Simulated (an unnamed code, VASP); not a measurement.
**One calculation of Na, two programs**

```
Na
1.0
     3.79235    0.00066    0.00224
    -1.89532    3.27128   -0.00087
     0.00205   -0.00112   23.86553
Na
8
Direct
  0.32505 0.65417 0.74963
  0.67016 0.33234 0.87528
  0.00977 0.00745 0.00006
  0.34615 0.68096 0.12507
  0.67481 0.34581 0.25023
  0.33110 0.66752 0.37502
  0.98841 0.99091 0.49991
  0.65454 0.32084 0.62480
```

Change from the starting cell: cell x1, atoms moved at random (sigma 0.15 Å) and cell strained at random (1.5 %), then relaxed without symmetry.

Alike in both runs: functional PBE; k mesh 6 × 6 × 1; occupations gaussian, width 0.2 eV; no spin polarisation.

The unnamed code relaxed the structure, and its values are those at the end. VASP's run is a single point on that final structure, the one shown.

```csv
,VASP,unnamed code
version,VASP 6.6.1,unnamed code
potentials or method,"VASP PAW PBE potentials, release 64 (Na_pv)","scalar-relativistic, plane waves, PAW"
plane-wave cutoff (eV),520,420
valence electrons in the cell,56,72
```

|  | VASP | unnamed code | unnamed code less VASP |
| --- | --- | --- | --- |
| gap on the k mesh at the Fermi level (eV) | none | none | - |
| pressure (GPa) | -0.1 | 0.0 | +0.05 |

A gap of «none» marks a metal or a gap that the smearing closes. With one functional, cell and mesh, what is left measures potentials, basis and numerics. VASP's potentials hold 56 valence electrons a cell and the unnamed code's 72, so a difference there can come from the potentials and not from the codes.

Time and hardware:

- unnamed code: 116 s of wall time on 1 thread of an Arm Neoverse V2, started by `dft run input.yaml --threads 1 --pin off --max-ram 2560MiB --backend cpu --events-out ev --progress --plain --runs-dir out`.

Each time is that of a single run on a host shared with other jobs, which can slow it. The unnamed code's time covers its whole relaxation, of 6 steps. The unnamed code was a development build. These times show the scale of the cost.
